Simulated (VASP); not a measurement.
Crystal: Mn.

```xyz
2
Lattice="2.5518 0.0000 0.0000 -1.2759 2.2099 0.0000 0.0000 0.0000 4.1671" Properties=species:S:1:pos:R:3 pbc="T T T"
Mn    0.0000    1.4733    1.0418
Mn    1.2759    0.7366    3.1253
```

This isn't the form of Mn at room conditions, which is a 58-atom cubic cell.

- Program: VASP 6.6.1
- Task: relaxation of cell and atoms
- Functional: PBEsol
- Potentials or basis: VASP PAW PBE potentials, release 64 (Mn_pv)
- Cutoff: 600 eV
- k mesh: 14 × 14 × 8
- Occupations: fermi-dirac, width 0.1 eV
- Spin: no spin polarisation

At the start: pressure -29.9 GPa; volume 11.75 Å³/atom.

Q: How do energy, volume and symmetry change on relaxing?

A: Over 9 steps the energy falls by 150.3 meV/atom and the volume is 10.32 Å³/atom (-12.1 %); space group P6_3/mmc (No. 194, to 0.1 Å) before and after.

The path:
```csv
step,energy change (eV),largest force (eV/Å),pressure (GPa),volume (Å³)
1,0.0000,0.0000,-29.86,23.50
2,0.6968,0.0000,100.17,16.81
3,-0.2986,0.0000,-2.32,20.81
4,-0.2998,0.0000,-0.54,20.69
5,-0.2998,0.0000,0.24,20.63
6,-0.3006,0.0000,0.23,20.63
7,-0.3006,0.0000,0.23,20.63
8,-0.3006,0.0000,-0.35,20.67
9,-0.3006,0.0000,0.00,20.65
```

Final structure:
```
CELL_PARAMETERS angstrom
2.45340 0.00000 0.00000
-1.22670 2.12471 0.00000
0.00000 0.00000 3.96129
ATOMIC_POSITIONS crystal
Mn 0.33333 0.66667 0.25000
Mn 0.66667 0.33333 0.75000
```

Caveat: the PAW data sets were made with another functional, which shifts forces and pressure a little; the run has no spin polarisation.

Time and hardware: the PBEsol cell relaxation behind this (2 atoms in its input) needed 7.2 min (wall time) on one MPI rank of Intel Xeon 8259CL. Command: `mpirun -np 1 vasp_std > vasp.out`. The host was shared, so the time is rough.
